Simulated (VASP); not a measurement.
# B16P16H (a cell with a defect) in VASP: a series of runs

Runs on B16P16H (a cell with a defect). Level: PBE. Tasks: single point.

All numbers are computed with VASP 6.6.1; they aren't measurements. Logs are shortened: lines on timing, memory, paths and dates and some standing lists are left out, and cuts for length are marked.

## Step 1: The cell of the first run

The cell holds a defect, 33 atoms: a = 7.878 Å, b = 7.878 Å, c = 7.878 Å, α = 109.47°, β = 109.47°, γ = 109.47°.

## Step 2: Single point, PBE

File INCAR:

```
PREC     = Accurate       # precision mode
ENCUT    = 420            # plane-wave cutoff, eV
EDIFF    = 1E-6           # SCF threshold, eV
ISMEAR   = -1             # smearing method
SIGMA    = 0.01           # smearing width, eV
LREAL    = Auto         
LASPH    = T              # aspherical terms in the spheres
NELM     = 120            # most SCF steps
ALGO     = Normal         # electronic algorithm
ISIF     = 2              # what is computed and relaxed
LWAVE    = F              # write WAVECAR
LCHARG   = F              # write CHGCAR
GGA      = PE             # functional
NELECT   = 130.0        
NBANDS   = 86             # bands
GGA_COMPAT= F
```

File KPOINTS:

```
Automatic mesh
0
Gamma
  1 1 1
```

File POSCAR:

```
B16P16H
1.0
   -4.5480984000      4.5480984000     -4.5480984000
    4.5480984000      4.5480984000      4.5480984000
    4.5480984000     -4.5480984000     -4.5480984000
B P H
16 16 1
Direct
   -0.0000684902     -0.0015304198     -0.0012119351
   -0.0029654152      0.2447877997      0.7477914286
    0.0011592757      0.4991037573      0.4994053119
    0.0041012745      0.7482986736      0.2513468046
    0.2504637982     -0.0023986948      0.7487018091
    0.2512833715      0.2488856662      0.4993607878
    0.2490485914      0.4967774004      0.2461870658
    0.2468032574      0.7483175826     -0.0039136137
    0.5005588709     -0.0001367605      0.4977339540
    0.5005441395      0.2520320361      0.2513372402
    0.5005601902      0.4943613357     -0.0040038712
    0.5005360042      0.7482670120      0.7497324596
    0.7543057995      0.0020600918      0.2498170444
    0.7506487766      0.2476875830     -0.0012178716
    0.7498498713      0.4981839223      0.7486609129
    0.7520334213      0.7482917476      0.4976650241
   -0.0000702491     -0.0045200209      0.7473290376
    0.0026674885      0.2504127879      0.4998803456
    0.0011806033      0.4960987651      0.2479681398
   -0.0015222846      0.7483040604     -0.0021901461
    0.2533556662      0.0004565644      0.5001716761
    0.2482893730      0.2489471204      0.2479690193
    0.2494305092      0.4971390900     -0.0044700000
    0.2481274372      0.7483385804      0.7478935592
    0.5005540337     -0.0003181549      0.2467244332
    0.5005597504      0.2463897879     -0.0021562858
    0.5005631584      0.4957855573      0.7478437582
    0.5005441395      0.7482813037      0.4953129422
    0.7529558947      0.0007358020      0.0002955081
    0.7477563590      0.2476618580      0.7473499254
    0.7528034134      0.5012099123      0.5002339000
    0.7516520531      0.7482603059      0.2466274696
    0.5006629804      0.7489214613      0.1270513408
```

Potentials or basis: VASP PAW PBE potentials, release 64 (B, P, H).

The run is started by

```
$ cat potpaw_PBE.64/B/POTCAR potpaw_PBE.64/P/POTCAR potpaw_PBE.64/H/POTCAR > POTCAR
$ mpirun -np 1 vasp_gam > vasp.out
```

OUTCAR:

```text
PREC = Accurate
   ENCUT = 420
   EDIFF = 1E-6
   ISMEAR = -1
   LREAL = Auto
   LASPH = T
   NELM = 120
   ISIF = 2
   GGA = PE
   NELECT = 130.0

 ion  position               nearest neighbor table
   1  1.000  0.998  0.999-  29 1.96  22 1.96  20 1.96  17 1.97
   2  0.997  0.245  0.748-  30 1.97  17 1.97  23 1.98  18 1.98
   3  0.001  0.499  0.499-  24 1.96  31 1.96  18 1.96  19 1.97
   4  0.004  0.748  0.251-  21 1.97  19 1.97  32 1.98  20 1.98
   5  0.250  0.998  0.749-  24 1.96  26 1.96  17 1.96  21 1.97
   6  0.251  0.249  0.499-  27 1.96  18 1.96  21 1.96  22 1.97
[... 14 lines left out ...]
  21  0.253  0.000  0.500-   9 1.96   6 1.96   4 1.97   5 1.97
  22  0.248  0.249  0.248-   7 1.96   1 1.96  10 1.97   6 1.97
  23  0.249  0.497  0.996-  33 1.89   2 1.98   7 1.98   8 1.98  11 1.98
  24  0.248  0.748  0.748-   5 1.96   3 1.96   8 1.96  12 1.98
  25  0.501  1.000  0.247-  33 1.88  10 1.98   9 1.98   8 1.98  13 1.98
  26  0.501  0.246  0.998-  11 1.96   5 1.96  14 1.96  10 1.98
  27  0.501  0.496  0.748-  15 1.96   6 1.96  11 1.96  12 1.98
  28  0.501  0.748  0.495-  16 1.97   7 1.98   9 1.98  12 2.00
  29  0.753  0.001  0.000-  14 1.96   1 1.96  13 1.96  12 1.98
  30  0.748  0.248  0.747-   9 1.96  15 1.96   2 1.97  14 1.97
  31  0.753  0.501  0.500-  16 1.96   3 1.96  10 1.97  15 1.97
  32  0.752  0.748  0.247-  33 1.89  16 1.98   4 1.98  13 1.98  11 1.98
  33  0.501  0.749  0.127-  25 1.88  32 1.89  23 1.89

  LATTYP: Found a body centered cubic cell.
 ALAT       =     9.0961968000

  Lattice vectors:

 A1 = (  -4.5480984000,   4.5480984000,  -4.5480984000)
 A2 = (   4.5480984000,   4.5480984000,   4.5480984000)
 A3 = (   4.5480984000,  -4.5480984000,  -4.5480984000)

Analysis of symmetry for initial positions (statically):
=====================================================================
 Subroutine PRICEL returns:
 Original cell was already a primitive cell.

 Routine SETGRP: Setting up the symmetry group for a
 body centered cubic supercell.

 Subroutine GETGRP returns: Found  1 space group operations
 (whereof  1 operations were pure point group operations)
 out of a pool of 48 trial point group operations.

The static configuration has the point symmetry C_1 .

Analysis of symmetry for dynamics (positions and initial velocities):
=====================================================================
 Subroutine PRICEL returns:
 Original cell was already a primitive cell.

 Routine SETGRP: Setting up the symmetry group for a
 body centered cubic supercell.

 Subroutine GETGRP returns: Found  1 space group operations
 (whereof  1 operations were pure point group operations)
 out of a pool of 48 trial point group operations.

The dynamic configuration has the point symmetry C_1 .

 Subroutine INISYM returns: Found  1 space group operations
 (whereof  1 operations are pure point group operations),
 and found     1 'primitive' translations

----------------------------------------------------------------------------------------

                                     Primitive cell

  volume of cell :     376.3133

  direct lattice vectors                    reciprocal lattice vectors
    -4.548098400  4.548098400 -4.548098400     0.000000000  0.109936056 -0.109936056
     4.548098400  4.548098400  4.548098400     0.109936056  0.109936056  0.000000000
     4.548098400 -4.548098400 -4.548098400     0.109936056  0.000000000 -0.109936056

  length of vectors
     7.877537507  7.877537507  7.877537507     0.155473061  0.155473061  0.155473061

  position of ions in fractional coordinates (direct lattice)
     0.999931510  0.998469580  0.998788065
     0.997034585  0.244787800  0.747791429
     0.001159276  0.499103757  0.499405312
     0.004101275  0.748298674  0.251346805
     0.250463798  0.997601305  0.748701809
     0.251283372  0.248885666  0.499360788
[... 25 lines left out ...]
     0.751652053  0.748260306  0.246627470
     0.500662980  0.748921461  0.127051341

  ion indices of the primitive-cell ions
   primitive index   ion index
                 1           1
                 2           2
                 3           3
                 4           4
                 5           5
                 6           6
[... 25 lines left out ...]
                32          32
                33          33

----------------------------------------------------------------------------------------

 KPOINTS: Automatic mesh

Automatic generation of k-mesh.
 Grid dimensions read from file:
 generate k-points for:    1    1    1

 Generating k-lattice:

  Cartesian coordinates                     Fractional coordinates (reciprocal lattice)
     0.000000000  0.109936056 -0.109936056     1.000000000  0.000000000  0.000000000
     0.109936056  0.109936056  0.000000000     0.000000000  1.000000000  0.000000000
     0.109936056  0.000000000 -0.109936056     0.000000000  0.000000000  1.000000000

  Length of vectors
     0.155473061  0.155473061  0.155473061

  Shift w.r.t. Gamma in fractional coordinates (k-lattice)
     0.000000000  0.000000000  0.000000000

 Subroutine IBZKPT returns following result:
 ===========================================

 Found      1 irreducible k-points:

 Following reciprocal coordinates:
            Coordinates               Weight
  0.000000  0.000000  0.000000      1.000000
   k-points           NKPTS =      1   k-points in BZ     NKDIM =      1   number of bands    NBANDS=     86
   number of dos      NEDOS =    301   number of ions     NIONS =     33
   total plane-waves  NPLWV = 157464
   dimension x,y,z NGX =    54 NGY =   54 NGZ =   54
   dimension x,y,z NGXF=   108 NGYF=  108 NGZF=  108
   ions per type =              16  16   1
   NGX,Y,Z   is equivalent  to a cutoff of  11.40, 11.40, 11.40 a.u.
   NGXF,Y,Z  is equivalent  to a cutoff of  22.79, 22.79, 22.79 a.u.
 SYSTEM =  unknown system
   PREC   = accura    normal or accurate (medium, high low for compatibility)
   ISTART =      0    job   : 0-new  1-cont  2-samecut
   ICHARG =      2    charge: 1-file 2-atom 10-const
   ISPIN  =      1    spin polarized calculation?
   LNONCOLLINEAR =      F non collinear calculations
   LSORBIT =      F    spin-orbit coupling
   LASPH  =      T    aspherical Exc in radial PAW
   ENCUT  =  420.0 eV  30.87 Ry    5.56 a.u.  13.16 13.16 13.16*2*pi/ulx,y,z
   NELM   =    120;   NELMIN=  2; NELMDL= -5     # of ELM steps
   EDIFF  = 0.1E-05   stopping-criterion for ELM
   LREAL  =      T    real-space projection
   EDIFFG = 0.1E-04   stopping-criterion for IOM
   NSW    =      0    number of steps for IOM
   IBRION =     -1    ionic relax: 0-MD 1-quasi-New 2-CG
   NFREE  =      0    steps in history (QN), initial steepest desc. (CG)
   ISIF   =      2    stress and relaxation
   ISYM   =      2    0-nonsym 1-usesym 2-fastsym
   POTIM  = 0.5000    time-step for ionic-motion
   TEBEG  =    0.0;   TEEND  =   0.0 temperature during run
   PSTRESS=    0.0 pullay stress
   NELECT =     130.0000    total number of electrons
   NUPDOWN=      -1.0000    fix difference up-down
   EMIN   =  10.00;   EMAX   =-10.00  energy-range for DOS
   EFERMI =   0.00;   METHOD = LEGACY
   ISMEAR =    -1;   SIGMA  =   0.01  broadening in eV -4-tet -1-fermi 0-gaus
   EFERMI_NEDOS =   21; number of points for ismear=-14 and -15
   IALGO  =     38    algorithm
   IMIX   =      4    mixing-type and parameters
     AMIX     =   0.40;   BMIX     =  1.00
     AMIX_MAG =   1.60;   BMIX_MAG =  1.00
  volume/ion in A,a.u.               =      11.40        76.95
  Fermi-wavevector in a.u.,A,eV,Ry     =   1.148699  2.170726 17.953003  1.319509
  Thomas-Fermi vector in A             =   2.285372
   LORBIT       =      0    0 simple, 1 ext, 2 COOP (PROOUT), +10 PAW based schemes
   GGA     = PE    functional components
   LHFCALC =     F    Hartree Fock is set to
   AEXX    =    0.0000 exact exchange contribution
   IVDW    =     0    specifies the selected vdW correction
   LEPSILON=     F    determine dielectric tensor
   LRPA    =     F    only Hartree local field effects (RPA)
 non-spin polarized calculation
  energy-cutoff  :      420.00
  volume of cell :      376.31
 maximum number of plane-waves:      3698
 NGX is ok and might be reduce to    54
   NGX = 27   NGY = 27   NGZ = 27

 number of electron     129.9999996 magnetization

 Free energy of the ion-electron system (eV)
  ---------------------------------------------------
  ext. energy  EPLUGINS =         0.00000000
  ---------------------------------------------------
  free energy    TOTEN  =      -194.83175433 eV

  energy without entropy =     -194.83175433  energy(sigma->0) =     -194.83175433

 E-fermi :   8.0034     XC(G=0): -10.9351

 val. band max:        7.7396734203   @ k =   0.0000   0.0000   0.0000
 cond. band min:       8.7252382215   @ k =   0.0000   0.0000   0.0000
 fundamental gap:      0.9855648013
 Fermi energy:         8.0033899473

 k-point     1 :       0.0000    0.0000    0.0000
  band No.  band energies     occupation
      1      -8.0863      2.00000
      2      -5.7373      2.00000
      3      -5.2785      2.00000
      4      -5.2784      2.00000
      5      -5.2389      2.00000
      6      -5.2386      2.00000
[... 69 lines left out ...]
     76      11.1865      0.00000
     77      11.1876      0.00000
 [bands above 77 left out]

------------------------ aborting loop because EDIFF is reached ----------------------------------------

  FORCE on cell =-STRESS in cart. coord.  units (eV):
  Direction    XX          YY          ZZ          XY          YZ          ZX
  --------------------------------------------------------------------------------------
  -------------------------------------------------------------------------------------
  Total       16.5700426     16.5307186     16.5345313      5.4600141     -5.4265499      5.4633488
  in kB       70.5479926     70.3805680     70.3968009     23.2463513    -23.1038755     23.2605492
  external PRESSURE =      70.4417871 kB  Pullay stress =       0.0000000 kB

 VOLUME and BASIS-vectors are now :
 -----------------------------------------------------------------------------
  energy-cutoff  :      420.00
  volume of cell :      376.31
      direct lattice vectors                 reciprocal lattice vectors
    -4.548098400  4.548098400 -4.548098400     0.000000000  0.109936056 -0.109936056
     4.548098400  4.548098400  4.548098400     0.109936056  0.109936056  0.000000000
     4.548098400 -4.548098400 -4.548098400     0.109936056  0.000000000 -0.109936056

 POSITION                                       TOTAL-FORCE (eV/Angst)
 -----------------------------------------------------------------------------------
      4.53594      4.54634     -4.54924        -0.025258      0.005419      0.009687
     -0.02026      2.24690     -6.82232        -0.011253     -0.000482      0.008262
      4.53605      0.00390     -0.00664        -0.025115      0.009486      0.004291
      4.52783      2.27884      2.24153        -0.010050      0.007927      0.002833
      6.80322      2.27115     -0.00711        -0.007444      0.021801      0.009674
      2.26024      0.00368     -2.28205        -0.008160      0.007460      0.018609
[... 25 lines left out ...]
      1.10626      5.70006     -1.13711        -0.011494      0.014262      0.013616
      1.70695      5.10539      0.55126         0.426320     -0.442355     -0.439725
 -----------------------------------------------------------------------------------
    total drift:                               -0.004414     -0.000103      0.000621

  FREE ENERGIE OF THE ION-ELECTRON SYSTEM (eV)
  ---------------------------------------------------
  free  energy   TOTEN  =      -194.8317543328 eV

  energy  without entropy=     -194.8317543328  energy(sigma->0) =     -194.83175433
```

It took 1.7 min on 1 thread of AMD EPYC 7R13, shared host; peak memory 0.34 GiB.

Results:

| Quantity | Value |
| --- | --- |
| Free energy | -194.8318 eV |
| Largest force | 0.756 eV/Å |

Forces in eV/Å, atoms in the order of the input:
```
B   -0.025  0.005  0.010
B   -0.011  0.000  0.008
B   -0.025  0.009  0.004
B   -0.010  0.008  0.003
B   -0.007  0.022  0.010
B   -0.008  0.007  0.019
B   -0.014  0.015  0.021
B   -0.002  0.008  0.024
B   -0.021  0.018  0.019
B    0.002  0.006  0.006
B   -0.005  0.018  0.020
B   -0.013  0.013  0.012
B    0.001  0.025  0.007
B   -0.008  0.009  0.022
B   -0.009  0.018  0.008
B   -0.015  0.020  0.013
P   -0.027  0.008  0.010
P   -0.004  0.030  0.008
P   -0.027  0.010  0.010
P   -0.003  0.007  0.032
P   -0.005  0.031  0.010
P   -0.011  0.012  0.024
P   -0.011  0.018  0.013
P   -0.015  0.014  0.020
P   -0.023  0.010  0.009
P   -0.050 -0.009 -0.009
P   -0.020  0.018  0.018
P   -0.015  0.021  0.021
P   -0.015  0.021  0.014
P   -0.006  0.010  0.029
P   -0.010  0.025  0.013
P   -0.011  0.014  0.014
H    0.426 -0.442 -0.440
```

Caveat: the k points lie up to 0.98 Å⁻¹ apart; the cell carries a net charge on a neutralising background, which shifts energy and pressure; the cell is charged against a uniform background, so pressure and absolute levels hang on convention.

## Step 3: Single point, PBE

File INCAR:

```
SYSTEM = B16P16H
  ALGO = Normal
  EDIFF = 1E-6
  ENCUT = 420
  GGA = PE
  GGA_COMPAT = .FALSE.
  ISIF = 2
  ISMEAR = -1
  LASPH = .TRUE.
  LCHARG = .FALSE.
  LREAL = Auto
  LWAVE = .FALSE.
  NBANDS = 86
  NELECT = 130.0
  NELM = 120
  PREC = Accurate
  SIGMA = 0.01
```

File KPOINTS:

```
k-points
0
G
  1 1 1
  0 0 0
```

File POSCAR:

```
B16P16H
1.0
   -4.5480984000      4.5480984000     -4.5480984000
    4.5480984000      4.5480984000      4.5480984000
    4.5480984000     -4.5480984000     -4.5480984000
B P H
16 16 1
Direct
    0.0013216513      0.0013991562      0.0005082344
   -0.0041665765      0.2461649686      0.7433026295
   -0.0002139356      0.5006294499      0.4997385281
    0.0052791294      0.7508908558      0.2480206893
    0.2530243189      0.0013961879      0.7487970137
    0.2488403725      0.2489136998      0.4955476557
    0.2523562375      0.5002107034      0.2480369598
    0.2466418712      0.7454425348     -0.0058896043
    0.5005567821     -0.0006128935      0.5019647332
    0.5005497462      0.2478567746      0.2480193700
    0.5005583213      0.5001919044     -0.0002023923
    0.5005511754      0.7509047078      0.7527615278
    0.7544664161     -0.0006446650      0.2480250867
    0.7480851778      0.2489254630     -0.0036715345
    0.7522669254      0.5006274710      0.7472615368
    0.7487588659      0.7484087196      0.4962373945
    0.0017862410     -0.0018146045      0.7492597346
   -0.0001225787      0.2489338181      0.4963606328
   -0.0006756670      0.4969583552      0.2480279450
    0.0012345819      0.7496130691     -0.0029634363
    0.2522076040      0.0006014602      0.4990093222
    0.2503328644      0.2497115058      0.2480333319
    0.2450141580      0.4945256901     -0.0075211653
    0.2495556165      0.7496125194      0.7487113735
    0.5005529344     -0.0063278094      0.2480288245
    0.5005555729      0.2497108462     -0.0022003702
    0.5005544735      0.4969584651      0.7467859534
    0.5005548033      0.7501159166      0.5036402686
    0.7515490430      0.0006083861     -0.0002930895
    0.7489025523      0.2489488794      0.7473601495
    0.7507714653      0.4999262989      0.4982494442
    0.7561010553      0.7500694136      0.2480198098
    0.5005819575      0.6123562542      0.2480785156
```

Potentials or basis: VASP PAW PBE potentials, release 64 (B, P, H).

The run is started by

```
$ cat potpaw_PBE.64/B/POTCAR potpaw_PBE.64/P/POTCAR potpaw_PBE.64/H/POTCAR > POTCAR
$ mpirun -np 1 vasp_gam > vasp.out
```

It took 1.7 min on 1 thread of AMD EPYC 7R13, shared host; peak memory 0.34 GiB.

Results (log left out):

| Quantity | Value |
| --- | --- |
| Free energy | -194.7813 eV |
| Largest force | 0.010 eV/Å |

Forces on the atoms (eV/Å):
```
B    0.002  0.002 -0.001
B    0.001  0.000 -0.003
B    0.002 -0.001  0.001
B    0.001 -0.003  0.000
B    0.000  0.002 -0.001
B    0.000  0.001  0.002
B    0.001  0.006 -0.001
B   -0.001 -0.002  0.001
B    0.000 -0.002 -0.002
B    0.003  0.003  0.002
B    0.006  0.000  0.000
B   -0.002 -0.001 -0.002
B   -0.001  0.001 -0.002
B    0.001  0.000  0.002
B    0.000  0.002  0.001
B    0.000 -0.001  0.006
P    0.000  0.000 -0.004
P   -0.001  0.002  0.002
P    0.000 -0.003  0.000
P   -0.001  0.002  0.002
P    0.002  0.001 -0.003
P   -0.002 -0.002  0.000
P    0.000 -0.001  0.004
P    0.000 -0.002  0.002
P   -0.005 -0.006 -0.006
P   -0.003  0.000  0.000
P   -0.003  0.000  0.000
P   -0.001  0.001  0.002
P    0.000  0.001 -0.001
P    0.001 -0.003  0.002
P   -0.002  0.000 -0.003
P   -0.001  0.003 -0.002
H    0.002  0.001  0.002
```

Levels at points of the mesh, in eV from the Fermi level:
```
           k point  band 62  band 63  band 64  band 65  band 66  band 67  band 68  band 69
(0.00, 0.00, 0.00)    -0.75    -0.68    -0.68    -0.31     0.62     0.62     0.64     0.98
```

Caveat: the k points lie up to 0.98 Å⁻¹ apart; the cell carries a net charge on a neutralising background, which shifts energy and pressure; the cell is charged against a uniform background, so pressure and absolute levels hang on convention.
